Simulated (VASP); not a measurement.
# Rh in VASP: single point with PBE

Aim: the single point of Rh with PBE.

Everything below comes from runs of VASP 6.6.1. Logs are shortened: lines on timing, memory, paths and dates and some standing lists are left out, and cuts for length are marked.

## 1. The cell of the first run

The cell holds a slab with vacuum, 3 atoms: a = 2.720 Å, b = 2.720 Å, c = 25.184 Å, α = 90.00°, β = 90.00°, γ = 120.00°.

## 2. Single point, PBE

The input, INCAR:

```
  ALGO = Normal
  DIPOL = 0.5 0.5 0.665
  EDIFF = 1E-6
  ENCUT = 400
  GGA = PE
  GGA_COMPAT = False
  IDIPOL = 3
  ISIF = 2
  ISMEAR = 1
  LASPH = True
  LCHARG = True
  LDIPOL = True
  LELF = True
  LREAL = False
  LVACPOTAV = True
  LVHAR = True
  LWAVE = False
  NBANDS = 30
  NELM = 120
  NELMDL = -8
  PREC = Accurate
  SIGMA = 0.1
```

The input, KPOINTS:

```
k-points
0
Gamma
  15 15 1
```

The input, POSCAR:

```
Rh
1.0
    2.7197522755      0.0000000000      0.0000000000
   -1.3598761377      2.3553745626      0.0000000000
    0.0000000000      0.0000000000     25.1844205154
Rh
3
Direct
    0.3333333333      0.6666666667      0.5771934417
    0.0000000000      1.0000000000      0.6656989436
    0.6666666667      0.3333333333      0.7514939529
```

Potentials or basis: VASP PAW PBE potentials, release 64 (Rh_pv).

Run with:

```sh
$ cat potpaw_PBE.64/Rh_pv/POTCAR > POTCAR
$ mpirun -np 1 vasp_std > vasp.out
```

OUTCAR:

```text
EDIFF = 1E-6
   ENCUT = 400
   GGA = PE
   ISIF = 2
   ISMEAR = 1
   LASPH = True
   LREAL = False
   NELM = 120
   NELMDL = -8
   PREC = Accurate

 ion  position               nearest neighbor table
   1  0.333  0.667  0.577-   2 2.73   2 2.73   2 2.73
   2  0.000  0.000  0.666-   3 2.67   3 2.67   3 2.67   1 2.73   1 2.73   1 2.73
   3  0.667  0.333  0.751-   2 2.67   2 2.67   2 2.67

  LATTYP: Found a hexagonal cell.
 ALAT       =     2.7197522755
 C/A-ratio  =     9.2598214706

  Lattice vectors:

 A1 = (   2.7197522755,   0.0000000000,   0.0000000000)
 A2 = (  -1.3598761377,   2.3553745626,   0.0000000000)
 A3 = (   0.0000000000,   0.0000000000,  25.1844205154)

Analysis of symmetry for initial positions (statically):
=====================================================================
 Subroutine PRICEL returns:
 Original cell was already a primitive cell.

 Routine SETGRP: Setting up the symmetry group for a
 hexagonal supercell.

 Subroutine GETGRP returns: Found  6 space group operations
 (whereof  6 operations were pure point group operations)
 out of a pool of 24 trial point group operations.

The static configuration has the point symmetry C_3v.

Analysis of symmetry for dynamics (positions and initial velocities):
=====================================================================
 Subroutine PRICEL returns:
 Original cell was already a primitive cell.

 Routine SETGRP: Setting up the symmetry group for a
 hexagonal supercell.

 Subroutine GETGRP returns: Found  6 space group operations
 (whereof  6 operations were pure point group operations)
 out of a pool of 24 trial point group operations.

The dynamic configuration has the point symmetry C_3v.

 Subroutine INISYM returns: Found  6 space group operations
 (whereof  6 operations are pure point group operations),
 and found     1 'primitive' translations

----------------------------------------------------------------------------------------

                                     Primitive cell

  volume of cell :     161.3323

  direct lattice vectors                    reciprocal lattice vectors
     2.719752275  0.000000000  0.000000000     0.367680545  0.212280462  0.000000000
    -1.359876138  2.355374563  0.000000000     0.000000000  0.424560924  0.000000000
     0.000000000  0.000000000 25.184420515     0.000000000  0.000000000  0.039707088

[... 75 lines left out ...]
 SYSTEM =  unknown system
   PREC   = accura    normal or accurate (medium, high low for compatibility)
   ISTART =      0    job   : 0-new  1-cont  2-samecut
   ICHARG =      2    charge: 1-file 2-atom 10-const
   ISPIN  =      1    spin polarized calculation?
   LNONCOLLINEAR =      F non collinear calculations
   LSORBIT =      F    spin-orbit coupling
   LASPH  =      T    aspherical Exc in radial PAW
   ENCUT  =  400.0 eV  29.40 Ry    5.42 a.u.   4.44  4.44 41.07*2*pi/ulx,y,z
   NELM   =    120;   NELMIN=  2; NELMDL= -8     # of ELM steps
   EDIFF  = 0.1E-05   stopping-criterion for ELM
   LREAL  =      F    real-space projection
[... 7 lines left out ...]
   TEBEG  =    0.0;   TEEND  =   0.0 temperature during run
   PSTRESS=    0.0 pullay stress
   NELECT =      45.0000    total number of electrons
   NUPDOWN=      -1.0000    fix difference up-down
   EMIN   =  10.00;   EMAX   =-10.00  energy-range for DOS
   EFERMI =   0.00;   METHOD = LEGACY
   ISMEAR =     1;   SIGMA  =   0.10  broadening in eV -4-tet -1-fermi 0-gaus
   EFERMI_NEDOS =   21; number of points for ismear=-14 and -15
   IALGO  =     38    algorithm
   IMIX   =      4    mixing-type and parameters
     AMIX     =   0.40;   BMIX     =  1.00
     AMIX_MAG =   1.60;   BMIX_MAG =  1.00
  volume/ion in A,a.u.               =      53.78       362.91
  Fermi-wavevector in a.u.,A,eV,Ry     =   1.069642  2.021331 15.566897  1.144135
  Thomas-Fermi vector in A             =   2.205328
   LORBIT       =      0    0 simple, 1 ext, 2 COOP (PROOUT), +10 PAW based schemes
   GGA     = PE    functional components
   LHFCALC =     F    Hartree Fock is set to
   AEXX    =    0.0000 exact exchange contribution
   IVDW    =     0    specifies the selected vdW correction
   LEPSILON=     F    determine dielectric tensor
   LRPA    =     F    only Hartree local field effects (RPA)
 non-spin polarized calculation
 Methfessel and Paxton  Order N= 1 SIGMA  =   0.10
  energy-cutoff  :      400.00
  volume of cell :      161.33
 maximum number of plane-waves:      2993
 NGX is ok and might be reduce to    18

 dipolmoment           0.000000      0.000000      0.000580 electrons x Angstroem

 number of electron      44.9999990 magnetization

 dipolmoment           0.000000      0.000000     -0.000150 electrons x Angstroem

 Free energy of the ion-electron system (eV)
  ---------------------------------------------------
  ext. energy  EPLUGINS =         0.00000000
  ---------------------------------------------------
  free energy    TOTEN  =       -20.12879323 eV

  energy without entropy =      -20.13260942  energy(sigma->0) =      -20.13006529

 E-fermi :  -0.7223     XC(G=0):  -4.4246

 val. band max:       -0.7255846078   @ k =   0.4000   0.2000   0.0000
 cond. band min:      -0.7105694621   @ k =   0.2000   0.0667   0.0000
 fundamental gap:      0.0150151457
 Fermi energy:        -0.7223433871

 k-point     1 :       0.0000    0.0000    0.0000
  band No.  band energies     occupation
      1     -47.6091      2.00000
      2     -47.2255      2.00000
      3     -47.2255      2.00000
      4     -46.9260      2.00000
      5     -46.8056      2.00000
      6     -46.7872      2.00000
[... 781 lines left out ...]
     29       7.5347      0.00000
     30       8.9359      0.00000

 [... further k-points ...]
[... 5 lines left out ...]
  --------------------------------------------------------------------------------------
  -------------------------------------------------------------------------------------
  Total       -3.2951863     -3.2951863     -2.2134851     -0.0000000     -0.0000000      0.0000000
  in kB      -32.7242175    -32.7242175    -21.9819332     -0.0000000     -0.0000000      0.0000000
  external PRESSURE =     -29.1434561 kB  Pullay stress =       0.0000000 kB

 VOLUME and BASIS-vectors are now :
 -----------------------------------------------------------------------------
  energy-cutoff  :      400.00
  volume of cell :      161.33
      direct lattice vectors                 reciprocal lattice vectors
     2.719752275  0.000000000  0.000000000     0.367680545  0.212280462  0.000000000
    -1.359876138  2.355374563  0.000000000     0.000000000  0.424560924  0.000000000
     0.000000000  0.000000000 25.184420515     0.000000000  0.000000000  0.039707088

 POSITION                                       TOTAL-FORCE (eV/Angst)
 -----------------------------------------------------------------------------------
     -0.00000      1.57025     14.53628         0.000000      0.000000      0.628049
      0.00000      0.00000     16.76524        -0.000000     -0.000000     -0.423343
      1.35988      0.78512     18.92594         0.000000      0.000000     -0.204706
 -----------------------------------------------------------------------------------
    total drift:                               -0.000000     -0.000000     -0.000774

  FREE ENERGIE OF THE ION-ELECTRON SYSTEM (eV)
  ---------------------------------------------------
  free  energy   TOTEN  =       -20.1287932321 eV

  energy  without entropy=      -20.1326094180  energy(sigma->0) =      -20.13006529

 vacuum level on the upper side and lower side of the slab         4.352         4.356
```

OSZICAR:

```text
N       E                     dE             d eps       ncg     rms          rms(c)
DAV:   1     0.322438508887E+03    0.32244E+03   -0.25596E+04  2244   0.110E+03
DAV:   2    -0.137475379761E+02   -0.33619E+03   -0.32584E+03  1820   0.351E+02
DAV:   3    -0.213675235151E+02   -0.76200E+01   -0.73824E+01  1854   0.576E+01
[... 20 lines left out ...]
DAV:  24    -0.201287577303E+02   -0.74691E-04   -0.49276E-06  1190   0.771E-03    0.650E-03
DAV:  25    -0.201287757199E+02   -0.17990E-04   -0.15011E-06  1172   0.528E-03    0.207E-03
DAV:  26    -0.201287861923E+02   -0.10472E-04   -0.51981E-07  1146   0.331E-03    0.472E-03
DAV:  27    -0.201287924192E+02   -0.62268E-05   -0.18400E-06  1134   0.644E-03    0.213E-03
DAV:  28    -0.201287932321E+02   -0.81294E-06   -0.71439E-08  1122   0.144E-03
   1 F= -.20128793E+02 E0= -.20130065E+02  d E =0.381619E-02
```

stdout:

```text
POSCAR found type information on POSCAR Rh
 POSCAR found :  1 types and       3 ions
 scaLAPACK will be used
 LDA part: xc-table for (Slater+PW92), standard interpolation
 POSCAR, INCAR and KPOINTS ok, starting setup
 FFT: planning ... GRIDC
 FFT: planning ... GRID_SOFT
 FFT: planning ... GRID
 WAVECAR not read
 entering main loop
 -----------------------------------------------------------------------------
|                                                                             |
|           W    W    AA    RRRRR   N    N  II  N    N   GGGG   !!!           |
|           W    W   A  A   R    R  NN   N  II  NN   N  G    G  !!!           |
|           W    W  A    A  R    R  N N  N  II  N N  N  G       !!!           |
|           W WW W  AAAAAA  RRRRR   N  N N  II  N  N N  G  GGG   !            |
|           WW  WW  A    A  R   R   N   NN  II  N   NN  G    G                |
|           W    W  A    A  R    R  N    N  II  N    N   GGGG   !!!           |
|                                                                             |
|     Did not find any points to average over, which means that no vacuum     |
|     field-free region was found. Please increase the size of  your cell     |
|     in the dimension of the dipole correction to obtain accurate            |
|     workfunction values.                                                    |
|                                                                             |
 -----------------------------------------------------------------------------
```

Run time: 2.5 min. Hardware: 1 thread of Intel Xeon 8481C, shared host; peak memory 0.25 GiB.

Results:

```yaml
Free_energy: -20.1288 eV
Largest_force: 0.628 eV/Å
Band_gap_on_the_k_mesh: zero (an odd number of electrons rules out a gap without spin polarisation)
```

Forces on the atoms (eV/Å):
```
Rh   0.000  0.000  0.628
Rh   0.000  0.000 -0.423
Rh   0.000  0.000 -0.205
```
